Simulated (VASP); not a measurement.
# K2Os3C (P6/mmm) in VASP: single point with PBE

Aim: the single point of K2Os3C with PBE.

All numbers are computed with VASP 6.6.1; they aren't measurements. Logs are shortened: lines on timing, memory, paths and dates and some standing lists are left out, and cuts for length are marked.

**1. The cell of the first run**

The structure is hexagonal, space group P6/mmm (No. 191). The conventional cell has a = 4.992 Å, b = 4.992 Å, c = 6.237 Å, α = 90.00°, β = 90.00°, γ = 120.00°. Within 3.8 Å of K (site symmetry -6m2) lie 3 K at 2.88 Å and 3 C at 2.88 Å and 6 Os at 3.44 Å. Within 3.3 Å of Os (site symmetry mmm) lie 4 Os at 2.50 Å. C (site symmetry 6/mmm) has 6 K at 2.88 Å within 3.8 Å.

The cell was built from a structure type or drawn by symmetry, and may not be a known phase.

**2. Single point, PBE**

File INCAR:

```
PREC = Accurate ; ENCUT = 520
EDIFF = 1E-6 ; ISMEAR = 0
SIGMA = 0.1 ; LREAL = F
LASPH = T ; NELM = 100
ALGO = Fast ; ISIF = 2
LWAVE = F ; LCHARG = F
GGA = PE ; NBANDS = 32
```

File KPOINTS:

```
regular mesh
0
Gamma
  9 9 8
```

File POSCAR:

```
K2Os3C
1.0
    4.9921917621      0.0000000000      0.0000000000
   -2.4960958811      4.3233648866      0.0000000000
    0.0000000000      0.0000000000      6.2369475978
K Os C
2 3 1
Direct
    0.6666666667      0.3333333333      0.0000000000
    0.3333333333      0.6666666667      0.0000000000
    0.0000000000      0.5000000000      0.5000000000
    0.5000000000      0.5000000000      0.5000000000
    0.5000000000      0.0000000000      0.5000000000
    0.0000000000      0.0000000000      0.0000000000
```

Potentials or basis: VASP PAW PBE potentials, release 64 (K_sv, Os, C).

On the command line:

```console
> cat potpaw_PBE.64/K_sv/POTCAR potpaw_PBE.64/Os/POTCAR potpaw_PBE.64/C/POTCAR > POTCAR
> mpirun -np 1 vasp_std > vasp.out
```

OUTCAR:

```text
PREC = Accurate
   ENCUT = 520
   EDIFF = 1E-6
   ISMEAR = 0
   LREAL = F
   LASPH = T
   NELM = 100
   ISIF = 2
   GGA = PE

 ion  position               nearest neighbor table
   1  0.667  0.333  0.000-   2 2.88   6 2.88   2 2.88   6 2.88   6 2.88   2 2.88   3 3.44   3 3.44
                             5 3.44   5 3.44   4 3.44   4 3.44
   2  0.333  0.667  0.000-   1 2.88   6 2.88   1 2.88   6 2.88   6 2.88   1 2.88   3 3.44   3 3.44
                             5 3.44   5 3.44   4 3.44   4 3.44
   3  0.000  0.500  0.500-   4 2.50   4 2.50   5 2.50   5 2.50   1 3.44   2 3.44   1 3.44   2 3.44

   4  0.500  0.500  0.500-   3 2.50   3 2.50   5 2.50   5 2.50   1 3.44   2 3.44   1 3.44   2 3.44

   5  0.500  0.000  0.500-   3 2.50   3 2.50   4 2.50   4 2.50   1 3.44   2 3.44   1 3.44   2 3.44

   6  0.000  0.000  0.000-   1 2.88   2 2.88   1 2.88   2 2.88   1 2.88   2 2.88

  LATTYP: Found a hexagonal cell.
 ALAT       =     4.9921917621
 C/A-ratio  =     1.2493405492

  Lattice vectors:

 A1 = (   4.9921917621,   0.0000000000,   0.0000000000)
 A2 = (  -2.4960958811,   4.3233648866,   0.0000000000)
 A3 = (   0.0000000000,   0.0000000000,   6.2369475978)

Analysis of symmetry for initial positions (statically):
=====================================================================
 Subroutine PRICEL returns:
 Original cell was already a primitive cell.

 Routine SETGRP: Setting up the symmetry group for a
 hexagonal supercell.

 Subroutine GETGRP returns: Found 24 space group operations
 (whereof 24 operations were pure point group operations)
 out of a pool of 24 trial point group operations.

The static configuration has the point symmetry D_6h.

Analysis of symmetry for dynamics (positions and initial velocities):
=====================================================================
 Subroutine PRICEL returns:
 Original cell was already a primitive cell.

 Routine SETGRP: Setting up the symmetry group for a
 hexagonal supercell.

 Subroutine GETGRP returns: Found 24 space group operations
 (whereof 24 operations were pure point group operations)
 out of a pool of 24 trial point group operations.

The dynamic configuration has the point symmetry D_6h.

 Subroutine INISYM returns: Found 24 space group operations
 (whereof 24 operations are pure point group operations),
 and found     1 'primitive' translations

----------------------------------------------------------------------------------------

                                     Primitive cell

  volume of cell :     134.6125

  direct lattice vectors                    reciprocal lattice vectors
     4.992191762  0.000000000  0.000000000     0.200312818  0.115650659  0.000000000
    -2.496095881  4.323364887  0.000000000     0.000000000  0.231301319  0.000000000
     0.000000000  0.000000000  6.236947598     0.000000000  0.000000000  0.160334841

  length of vectors
     4.992191762  4.992191762  6.236947598     0.231301319  0.231301319  0.160334841

  position of ions in fractional coordinates (direct lattice)
     0.666666667  0.333333333  0.000000000
     0.333333333  0.666666667  0.000000000
     0.000000000  0.500000000  0.500000000
     0.500000000  0.500000000  0.500000000
     0.500000000  0.000000000  0.500000000
     0.000000000  0.000000000  0.000000000

  ion indices of the primitive-cell ions
   primitive index   ion index
                 1           1
                 2           2
                 3           3
                 4           4
                 5           5
                 6           6

----------------------------------------------------------------------------------------

 KPOINTS: regular mesh

Automatic generation of k-mesh.
 Grid dimensions read from file:
 generate k-points for:    9    9    8

 Generating k-lattice:

  Cartesian coordinates                     Fractional coordinates (reciprocal lattice)
     0.022256980  0.012850073  0.000000000     0.111111111  0.000000000  0.000000000
     0.000000000  0.025700147  0.000000000     0.000000000  0.111111111  0.000000000
     0.000000000  0.000000000  0.020041855     0.000000000  0.000000000  0.125000000

  Length of vectors
     0.025700147  0.025700147  0.020041855

  Shift w.r.t. Gamma in fractional coordinates (k-lattice)
     0.000000000  0.000000000  0.000000000

 Subroutine IBZKPT returns following result:
 ===========================================

 Found     60 irreducible k-points:

 Following reciprocal coordinates:
            Coordinates               Weight
  0.000000  0.000000  0.000000      1.000000
  0.111111 -0.000000  0.000000      6.000000
  0.222222  0.000000  0.000000      6.000000
  0.333333 -0.000000  0.000000      6.000000
  0.444444  0.000000  0.000000      6.000000
  0.111111  0.111111  0.000000      6.000000
[... 16 lines left out ...]
  0.333333  0.222222  0.125000     24.000000
  0.333333  0.333333  0.125000      4.000000
 [... further k-points ...]
   k-points           NKPTS =     60   k-points in BZ     NKDIM =     60   number of bands    NBANDS=     32
   number of dos      NEDOS =    301   number of ions     NIONS =      6
   total plane-waves  NPLWV =  76800
   dimension x,y,z NGX =    40 NGY =   40 NGZ =   48
   dimension x,y,z NGXF=    80 NGYF=   80 NGZF=   96
   ions per type =               2   3   1
   NGX,Y,Z   is equivalent  to a cutoff of  13.32, 13.32, 12.79 a.u.
   NGXF,Y,Z  is equivalent  to a cutoff of  26.64, 26.64, 25.59 a.u.
 SYSTEM =  unknown system
   PREC   = accura    normal or accurate (medium, high low for compatibility)
   ISTART =      0    job   : 0-new  1-cont  2-samecut
   ICHARG =      2    charge: 1-file 2-atom 10-const
   ISPIN  =      1    spin polarized calculation?
   LNONCOLLINEAR =      F non collinear calculations
   LSORBIT =      F    spin-orbit coupling
   LASPH  =      T    aspherical Exc in radial PAW
   ENCUT  =  520.0 eV  38.22 Ry    6.18 a.u.   9.28  9.28 11.60*2*pi/ulx,y,z
   NELM   =    100;   NELMIN=  2; NELMDL= -5     # of ELM steps
   EDIFF  = 0.1E-05   stopping-criterion for ELM
   LREAL  =      F    real-space projection
   EDIFFG = 0.1E-04   stopping-criterion for IOM
   NSW    =      0    number of steps for IOM
   IBRION =     -1    ionic relax: 0-MD 1-quasi-New 2-CG
   NFREE  =      0    steps in history (QN), initial steepest desc. (CG)
   ISIF   =      2    stress and relaxation
   ISYM   =      2    0-nonsym 1-usesym 2-fastsym
   POTIM  = 0.5000    time-step for ionic-motion
   TEBEG  =    0.0;   TEEND  =   0.0 temperature during run
   PSTRESS=    0.0 pullay stress
   NELECT =      46.0000    total number of electrons
   NUPDOWN=      -1.0000    fix difference up-down
   EMIN   =  10.00;   EMAX   =-10.00  energy-range for DOS
   EFERMI =   0.00;   METHOD = LEGACY
   ISMEAR =     0;   SIGMA  =   0.10  broadening in eV -4-tet -1-fermi 0-gaus
   EFERMI_NEDOS =   21; number of points for ismear=-14 and -15
   IALGO  =     68    algorithm
   IMIX   =      4    mixing-type and parameters
     AMIX     =   0.40;   BMIX     =  1.00
     AMIX_MAG =   1.60;   BMIX_MAG =  1.00
  volume/ion in A,a.u.               =      22.44       151.40
  Fermi-wavevector in a.u.,A,eV,Ry     =   1.144544  2.162874 17.823362  1.309980
  Thomas-Fermi vector in A             =   2.281235
   LORBIT       =      0    0 simple, 1 ext, 2 COOP (PROOUT), +10 PAW based schemes
   GGA     = PE    functional components
   LHFCALC =     F    Hartree Fock is set to
   AEXX    =    0.0000 exact exchange contribution
   IVDW    =     0    specifies the selected vdW correction
   LEPSILON=     F    determine dielectric tensor
   LRPA    =     F    only Hartree local field effects (RPA)
 non-spin polarized calculation
 RMM-DIIS sequential band-by-band and
 Gauss-broadening in eV      SIGMA  =   0.10
  energy-cutoff  :      520.00
  volume of cell :      134.61
 maximum number of plane-waves:      3672
 NGX is ok and might be reduce to    40
   NGX = 19   NGY = 19   NGZ = 23

 number of electron      46.0000003 magnetization

 Free energy of the ion-electron system (eV)
  ---------------------------------------------------
  ext. energy  EPLUGINS =         0.00000000
  ---------------------------------------------------
  free energy    TOTEN  =       -31.71096727 eV

  energy without entropy =      -31.65135993  energy(sigma->0) =      -31.68116360

 E-fermi :   2.1646     XC(G=0):  -9.9396

 val. band max:        2.1620888181   @ k =   0.3333  -0.0000   0.5000
 cond. band min:       2.1691446946   @ k =   0.3333   0.1111   0.5000
 fundamental gap:      0.0070558765
 Fermi energy:         2.1645964034

 k-point     1 :       0.0000    0.0000    0.0000
  band No.  band energies     occupation
      1     -27.6599      2.00000
      2     -27.1565      2.00000
      3     -11.6703      2.00000
      4     -11.6703      2.00000
      5     -11.1367      2.00000
      6     -10.6531      2.00000
[... 24 lines left out ...]
     31       7.2440      0.00000
     32       7.2448      0.00000

 k-point     2 :       0.1111   -0.0000    0.0000
  band No.  band energies     occupation
      1     -27.6470      2.00000
      2     -27.1706      2.00000
      3     -11.6927      2.00000
      4     -11.6514      2.00000
      5     -11.1237      2.00000
      6     -10.6661      2.00000
[... 24 lines left out ...]
     31       7.2032      0.00000
     32       7.2145      0.00000

 k-point     3 :       0.2222    0.0000    0.0000
  band No.  band energies     occupation
      1     -27.6104      2.00000
      2     -27.2102      2.00000
      3     -11.7457      2.00000
      4     -11.6070      2.00000
      5     -11.0869      2.00000
      6     -10.7029      2.00000
[... 24 lines left out ...]
     31       6.6400      0.00000
     32       7.1451      0.00000

 k-point     4 :       0.3333   -0.0000    0.0000
  band No.  band energies     occupation
      1     -27.5571      2.00000
      2     -27.2669      2.00000
      3     -11.8006      2.00000
      4     -11.5654      2.00000
      5     -11.0339      2.00000
      6     -10.7559      2.00000
[... 654 lines left out ...]
     31       6.2093      0.00000
     32       6.9687      0.00000

 k-point    23 :       0.3333    0.2222    0.1250
  band No.  band energies     occupation
      1     -27.4708      2.00000
      2     -27.3563      2.00000
      3     -11.9654      2.00000
      4     -11.2848      2.00000
      5     -10.9525      2.00000
      6     -10.8855      2.00000
[... 24 lines left out ...]
     31       6.3808      0.00000
     32       6.8682      0.00000

 k-point    24 :       0.3333    0.3333    0.1250
  band No.  band energies     occupation
      1     -27.4138      2.00000
      2     -27.4138      2.00000
      3     -12.0012      2.00000
      4     -11.0781      2.00000
      5     -11.0781      2.00000
      6     -10.8966      2.00000
[... 24 lines left out ...]
     31       6.6523      0.00000
     32       6.6523      0.00000

 [... further k-points ...]
[... 5 lines left out ...]
  --------------------------------------------------------------------------------------
  -------------------------------------------------------------------------------------
  Total       -0.0507025     -0.0507025      0.0062676      0.0000000      0.0000000      0.0000000
  in kB       -0.6034681     -0.6034681      0.0745985      0.0000000      0.0000000      0.0000000
  external PRESSURE =      -0.3774459 kB  Pullay stress =       0.0000000 kB

 VOLUME and BASIS-vectors are now :
 -----------------------------------------------------------------------------
  energy-cutoff  :      520.00
  volume of cell :      134.61
      direct lattice vectors                 reciprocal lattice vectors
     4.992191762  0.000000000  0.000000000     0.200312818  0.115650659  0.000000000
    -2.496095881  4.323364887  0.000000000     0.000000000  0.231301319  0.000000000
     0.000000000  0.000000000  6.236947598     0.000000000  0.000000000  0.160334841

 POSITION                                       TOTAL-FORCE (eV/Angst)
 -----------------------------------------------------------------------------------
      2.49610      1.44112      0.00000        -0.000000      0.000000     -0.000000
     -0.00000      2.88224      0.00000         0.000000     -0.000000      0.000000
     -1.24805      2.16168      3.11847        -0.000000      0.000000      0.000000
      1.24805      2.16168      3.11847        -0.000000      0.000000      0.000000
      2.49610      0.00000      3.11847        -0.000000      0.000000      0.000000
      0.00000      0.00000      0.00000        -0.000000      0.000000      0.000000
 -----------------------------------------------------------------------------------
    total drift:                                0.000000     -0.000000      0.000000

  FREE ENERGIE OF THE ION-ELECTRON SYSTEM (eV)
  ---------------------------------------------------
  free  energy   TOTEN  =       -31.7109672653 eV

  energy  without entropy=      -31.6513599293  energy(sigma->0) =      -31.68116360
```

It took 8.8 min on 1 thread of Intel Xeon Platinum 8559C (Emerald Rapids), shared host; peak memory 0.42 GiB.

What came out:

```
Free energy            : -31.7110 eV
Pressure               : 0.0 GPa
Band gap on the k mesh : zero (bands 23 and 24 overlap by 1.63 eV)
```

Caveat: spin-orbit coupling is left out, which moves the levels of the heavy elements.
